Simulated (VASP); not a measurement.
## CdTe: single point with PBE

The system is CdTe.

```
CELL_PARAMETERS angstrom
0.00000 3.30909 3.30909
3.30909 0.00000 3.30909
3.30909 3.30909 0.00000
ATOMIC_POSITIONS crystal
Cd 0.98187 0.01813 0.01813
Te 0.25000 0.25000 0.25000
```

This cell differs from its parent crystal: atom 1 (Cd) moved 0.12 Å along x.

| Property | Result |
| --- | --- |
| Program | VASP 6.6.1 |
| Task | single point |
| Functional | PBE |
| Potentials or basis | VASP PAW PBE potentials, release 64 (Cd, Te) |
| Cutoff | 520 eV |
| k mesh | 10 × 10 × 10 |
| Occupations | gaussian, width 0.05 eV |
| Spin | no spin polarisation |
| Dipole correction | no |
| Further INCAR settings | ALGO = Normal; EDIFF = 1e-06; NBANDS = 16 |

- Pressure: 0.3 GPa
- Largest force: 0.452 eV/Å
- Band gap on the k mesh: 0.51 eV

Forces on the atoms (eV/Å):
```
Cd  -0.452  0.000  0.000
Te   0.452  0.000  0.000
```

Stress tensor (GPa, compression positive):
```
0.18 0.00 0.00
0.00 0.36 1.25
0.00 1.25 0.36
```

Levels at points of the mesh, in eV from the valence-band top:
| k point | band 6 | band 7 | band 8 | band 9 | band 10 | band 11 | band 12 | band 13 |
| --- | --- | --- | --- | --- | --- | --- | --- | --- |
| (0.00, 0.00, 0.00) | -7.96 | -0.19 | -0.08 | 0.00 | 0.51 | 4.50 | 4.55 | 4.66 |
| (0.50, 0.00, 0.00) | -7.67 | -4.29 | -0.89 | -0.66 | 1.78 | 4.97 | 5.39 | 6.99 |
| (0.00, 0.50, 0.00) | -7.65 | -4.03 | -0.88 | -0.64 | 1.57 | 4.87 | 5.29 | 6.86 |
| (0.50, 0.50, 0.00) | -7.54 | -4.11 | -1.74 | -1.72 | 2.59 | 2.65 | 8.42 | 8.74 |
| (0.00, 0.50, 0.50) | -7.54 | -4.07 | -1.80 | -1.69 | 2.42 | 2.83 | 8.42 | 8.58 |

Wall time 100 s on 1 thread of AMD EPYC 9R45 96-Core Processor (Zen 5) (shared host), peak memory 0.33 GiB.

Caveat: the cell differs from its parent crystal (atom 1 (Cd) moved 0.12 Å along x); semilocal functionals underestimate gaps, and a narrow one can read as zero; spin-orbit coupling is left out, which moves the levels of the heavy elements.
